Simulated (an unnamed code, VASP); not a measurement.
Ag in VASP and in the unnamed code

INCAR

```
ALGO = Normal
EDIFF = 1E-6
EDIFFG = -0.002
ENCUT = 600
GGA = CA
IBRION = 2
ISIF = 3
ISMEAR = 0
LASPH = T
LCHARG = F
LREAL = F
LWAVE = F
NELM = 60
NSW = 100
PREC = Accurate
SIGMA = 0.1
```

File KPOINTS:

```
k-points
0
Gamma
  16 16 16
```

The input POSCAR:

```
Ag
1.0
    0.0000000000      2.0046159245      2.0046159245
    2.0046159245      0.0000000000      2.0046159245
    2.0046159245      2.0046159245      0.0000000000
Ag
1
Direct
    0.0000000000      0.0000000000      0.0000000000
```

Input for the unnamed code:

```yaml
crystal:
  lattice:
    - [0.0, 2.0046159245, 2.0046159245]
    - [2.0046159245, 0.0, 2.0046159245]
    - [2.0046159245, 2.0046159245, 0.0]
  atoms:
    - { symbol: Ag, position: [0.0, 0.0, 0.0] }
basis:
  ecutwfc: 420
kpoints:
  mp_grid: { grid: [16, 16, 16] }
hamiltonian:
  xc: lda
  pseudopotentials: { kind: paw, paw: { folder: soft_1 } }
scf:
  occupations: { method: gaussian, width: 0.1 }
output:
  forces: true
  stress: true
  eigenvalues: true
relax:
  adjacent_minimum: "off"
  f_tol: 0.002
  max_steps: 80
  cell: { stress_tol: 0.02 }
```

Alike in both runs: task relaxation of cell and atoms; functional LDA; k mesh 16 × 16 × 16; occupations gaussian, width 0.1 eV; no spin polarisation.

|  | VASP | unnamed code |
| --- | --- | --- |
| version | VASP 6.6.1 | unnamed code |
| potentials or method | VASP PAW LDA potentials, release 64 (Ag), cutoff 600 eV | scalar-relativistic, plane waves, PAW |
| valence electrons in the cell | 11 | 19 |

|  | VASP | unnamed code | unnamed code less VASP |
| --- | --- | --- | --- |
| gap on the k mesh at the Fermi level, each at its own relaxed structure (eV) | none | none | - |
| relaxed volume (Å³/atom) | 16.03 | 16.02 | -0.011 |
| relaxed cell length with the largest relative difference (Å) | 2.830 | 2.830 | -0.0006 |

LDA's correlation is that of Perdew and Zunger in VASP and of Perdew and Wang (1992) in the unnamed code. A gap of «none» marks a metal or a gap that the smearing closes. VASP's potentials hold 11 valence electrons a cell and the unnamed code's 19, so a difference there can come from the potentials and not from the codes.

Time and hardware:

|  | VASP | unnamed code |
| --- | --- | --- |
| wall time | not given | 2.1 s |
| run on | 1 core | 4 threads |
| processor | Intel Xeon 8259CL | Intel Xeon Platinum 8488C (Sapphire Rapids) |
| launch command | `mpirun -np 1 vasp_std > vasp.out` | `dft run input.yaml --threads 4 --pin off --max-ram 10240MiB --backend cpu --events-out ev --progress --plain --runs-dir out` |

Each time is that of a single run on a shared host, so it is rough. The unnamed code's time covers its whole relaxation, of 4 steps. The unnamed code was a development build.
